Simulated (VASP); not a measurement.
# Sr (Fm-3m) in VASP: single point with LDA

Aim: the single point of Sr with LDA.

Program: VASP 6.6.1. These are calculated values, not measurements. Logs are shortened: lines on timing, memory, paths and dates and some standing lists are left out, and cuts for length are marked.

## 1. The cell of the first run

Symmetry: Fm-3m, No. 225, cubic system. Conventional cell: a = 6.058 Å, b = 6.058 Å, c = 6.058 Å, α = 90.00°, β = 90.00°, γ = 90.00°. Sr (site symmetry m-3m) has 12 Sr at 4.28 Å within 5.6 Å.

## 2. Single point, LDA (55.58 Å³/atom)

Contents of INCAR:

```
SYSTEM = Sr
  PREC = Accurate
  ENCUT = 500
  EDIFF = 1E-6
  ISMEAR = 0
  SIGMA = 0.05
  LREAL = .False.
  LASPH = .True.
  NELM = 120
  ALGO = Normal
  ISIF = 2
  LWAVE = .False.
  LCHARG = .False.
  NBANDS = 11
  GGA_COMPAT = .False.
```

Contents of KPOINTS:

```
regular mesh
0
Gamma
  12 12 12
  0 0 0
```

Contents of POSCAR:

```
Sr
1.0
    0.0000000000      3.0290455574      3.0290455574
    3.0290455574      0.0000000000      3.0290455574
    3.0290455574      3.0290455574      0.0000000000
Sr
1
Direct
    0.0000000000      0.0000000000      0.0000000000
```

Potentials or basis: VASP PAW LDA potentials, release 64 (Sr_sv).

Command:

```bash
$ cat potpaw_LDA.64/Sr_sv/POTCAR > POTCAR
$ mpirun -np 1 vasp_std > vasp.out
```

OUTCAR:

```text
SYSTEM = Sr
   PREC = Accurate
   ENCUT = 500
   EDIFF = 1E-6
   ISMEAR = 0
   LREAL = .False.
   LASPH = .True.
   NELM = 120
   ISIF = 2

 ion  position               nearest neighbor table
   1  0.000  0.000  0.000-

  LATTYP: Found a face centered cubic cell.
 ALAT       =     6.0580911148

  Lattice vectors:

 A1 = (   0.0000000000,   3.0290455574,   3.0290455574)
 A2 = (   3.0290455574,   0.0000000000,   3.0290455574)
 A3 = (   3.0290455574,   3.0290455574,   0.0000000000)

Analysis of symmetry for initial positions (statically):
=====================================================================
 Subroutine PRICEL returns:
 Original cell was already a primitive cell.

 Routine SETGRP: Setting up the symmetry group for a
 face centered cubic supercell.

 Subroutine GETGRP returns: Found 48 space group operations
 (whereof 48 operations were pure point group operations)
 out of a pool of 48 trial point group operations.

The static configuration has the point symmetry O_h .

Analysis of symmetry for dynamics (positions and initial velocities):
=====================================================================
 Subroutine PRICEL returns:
 Original cell was already a primitive cell.

 Routine SETGRP: Setting up the symmetry group for a
 face centered cubic supercell.

 Subroutine GETGRP returns: Found 48 space group operations
 (whereof 48 operations were pure point group operations)
 out of a pool of 48 trial point group operations.

The dynamic configuration has the point symmetry O_h .

 Subroutine INISYM returns: Found 48 space group operations
 (whereof 48 operations are pure point group operations),
 and found     1 'primitive' translations

----------------------------------------------------------------------------------------

                                     Primitive cell

  volume of cell :      55.5837

  direct lattice vectors                    reciprocal lattice vectors
     0.000000000  3.029045557  3.029045557    -0.165068498  0.165068498  0.165068498
     3.029045557  0.000000000  3.029045557     0.165068498 -0.165068498  0.165068498
     3.029045557  3.029045557  0.000000000     0.165068498  0.165068498 -0.165068498

  length of vectors
     4.283717308  4.283717308  4.283717308     0.285907025  0.285907025  0.285907025

[... 81 lines left out ...]
   NSW    =      0    number of steps for IOM
   IBRION =     -1    ionic relax: 0-MD 1-quasi-New 2-CG
   NFREE  =      0    steps in history (QN), initial steepest desc. (CG)
   ISIF   =      2    stress and relaxation
   ISYM   =      2    0-nonsym 1-usesym 2-fastsym
   POTIM  = 0.5000    time-step for ionic-motion
   TEBEG  =    0.0;   TEEND  =   0.0 temperature during run
   PSTRESS=    0.0 pullay stress
   NELECT =      10.0000    total number of electrons
   NUPDOWN=      -1.0000    fix difference up-down
   EMIN   =  10.00;   EMAX   =-10.00  energy-range for DOS
   EFERMI =   0.00;   METHOD = LEGACY
   ISMEAR =     0;   SIGMA  =   0.05  broadening in eV -4-tet -1-fermi 0-gaus
   EFERMI_NEDOS =   21; number of points for ismear=-14 and -15
   IALGO  =     38    algorithm
   IMIX   =      4    mixing-type and parameters
     AMIX     =   0.40;   BMIX     =  1.00
     AMIX_MAG =   1.60;   BMIX_MAG =  1.00
  volume/ion in A,a.u.               =      55.58       375.10
  Fermi-wavevector in a.u.,A,eV,Ry     =   0.924185  1.746457 11.620986  0.854118
  Thomas-Fermi vector in A             =   2.049903
   LORBIT       =      0    0 simple, 1 ext, 2 COOP (PROOUT), +10 PAW based schemes
   GGA     = CA    functional components
   LHFCALC =     F    Hartree Fock is set to
   AEXX    =    0.0000 exact exchange contribution
   IVDW    =     0    specifies the selected vdW correction
   LEPSILON=     F    determine dielectric tensor
   LRPA    =     F    only Hartree local field effects (RPA)
 non-spin polarized calculation
 Gauss-broadening in eV      SIGMA  =   0.05
  energy-cutoff  :      500.00
  volume of cell :       55.58
 maximum number of plane-waves:      1424
   NGX = 15   NGY = 15   NGZ = 15

 number of electron      10.0000000 magnetization

 Free energy of the ion-electron system (eV)
  ---------------------------------------------------
  ext. energy  EPLUGINS =         0.00000000
  ---------------------------------------------------
  free energy    TOTEN  =        -1.86117816 eV

  energy without entropy =       -1.85992742  energy(sigma->0) =       -1.86055279

 E-fermi :   1.3976     XC(G=0):  -7.5228

 val. band max:        1.3529305929   @ k =  -0.3333   0.4167   0.1667
 cond. band min:       1.4200328326   @ k =  -0.4167   0.2500   0.0000
 fundamental gap:      0.0671022397
 Fermi energy:         1.3976385077

 k-point     1 :       0.0000    0.0000    0.0000
  band No.  band energies     occupation
      1     -35.0926      2.00000
      2     -17.0776      2.00000
      3     -17.0776      2.00000
      4     -17.0776      2.00000
      5      -2.2606      2.00000
      6       3.6129      0.00000
      7       3.6129      0.00000
      8       3.6129      0.00000
      9       5.0476      0.00000
     10       5.0476      0.00000
     11       8.5285      0.00000
[... 309 lines left out ...]
 k-point    24 :      -0.4167    0.1667    0.0000
  band No.  band energies     occupation
      1     -35.0776      2.00000
      2     -17.2533      2.00000
      3     -17.1394      2.00000
      4     -17.1115      2.00000
      5       0.5772      2.00000
      6       1.5061      0.00215
      7       2.9117      0.00000
      8       3.7919      0.00000
      9       5.7844      0.00000
     10       6.0173      0.00000
     11       6.6891      0.00000

 [... further k-points ...]

------------------------ aborting loop because EDIFF is reached ----------------------------------------

  FORCE on cell =-STRESS in cart. coord.  units (eV):
  Direction    XX          YY          ZZ          XY          YZ          ZX
  --------------------------------------------------------------------------------------
  -------------------------------------------------------------------------------------
  Total       -0.5322756     -0.5322756     -0.5322756      0.0000000      0.0000000      0.0000000
  in kB      -15.3426279    -15.3426279    -15.3426279      0.0000000      0.0000000      0.0000000
  external PRESSURE =     -15.3426279 kB  Pullay stress =       0.0000000 kB

 VOLUME and BASIS-vectors are now :
 -----------------------------------------------------------------------------
  energy-cutoff  :      500.00
  volume of cell :       55.58
      direct lattice vectors                 reciprocal lattice vectors
     0.000000000  3.029045557  3.029045557    -0.165068498  0.165068498  0.165068498
     3.029045557  0.000000000  3.029045557     0.165068498 -0.165068498  0.165068498
     3.029045557  3.029045557  0.000000000     0.165068498  0.165068498 -0.165068498

 POSITION                                       TOTAL-FORCE (eV/Angst)
 -----------------------------------------------------------------------------------
      0.00000      0.00000      0.00000        -0.000000      0.000000     -0.000000
 -----------------------------------------------------------------------------------
    total drift:                                0.000000      0.000000      0.000000

  FREE ENERGIE OF THE ION-ELECTRON SYSTEM (eV)
  ---------------------------------------------------
  free  energy   TOTEN  =        -1.8611781640 eV

  energy  without entropy=       -1.8599274197  energy(sigma->0) =       -1.86055279
```

OSZICAR:

```text
N       E                     dE             d eps       ncg     rms          rms(c)
DAV:   1     0.352917365431E+02    0.35292E+02   -0.46790E+03  1584   0.761E+02
DAV:   2    -0.262412641750E+00   -0.35554E+02   -0.34931E+02  1871   0.152E+02
DAV:   3    -0.179413985698E+01   -0.15317E+01   -0.15083E+01  2369   0.235E+01
DAV:   4    -0.186252696578E+01   -0.68387E-01   -0.68259E-01  2007   0.439E+00
DAV:   5    -0.186401673268E+01   -0.14898E-02   -0.14897E-02  2181   0.532E-01    0.107E+01
DAV:   6    -0.186242074409E+01    0.15960E-02   -0.63046E-03  1902   0.942E-01    0.601E+00
DAV:   7    -0.186122679481E+01    0.11939E-02   -0.10101E-02  1725   0.117E+00    0.278E-01
DAV:   8    -0.186115815627E+01    0.68639E-04   -0.14431E-03  2498   0.210E-01    0.645E-02
DAV:   9    -0.186117219542E+01   -0.14039E-04   -0.13869E-05  1892   0.309E-02    0.296E-02
DAV:  10    -0.186117782009E+01   -0.56247E-05   -0.56159E-06  2010   0.229E-02    0.110E-02
DAV:  11    -0.186117816398E+01   -0.34388E-06   -0.45632E-07  1029   0.675E-03
   1 F= -.18611782E+01 E0= -.18605528E+01  d E =-.125074E-02
```

It took 29 s on 1 thread of Intel Xeon (Emerald Rapids), shared host; peak memory 0.18 GiB.

What came out:

```yaml
Free_energy: -1.8612 eV
Pressure: -1.5 GPa
Band_gap_on_the_k_mesh: zero (bands 5 and 6 overlap by 0.04 eV)
```

The gap in the log of VASP goes by the Fermi energy; the results here count the filled bands.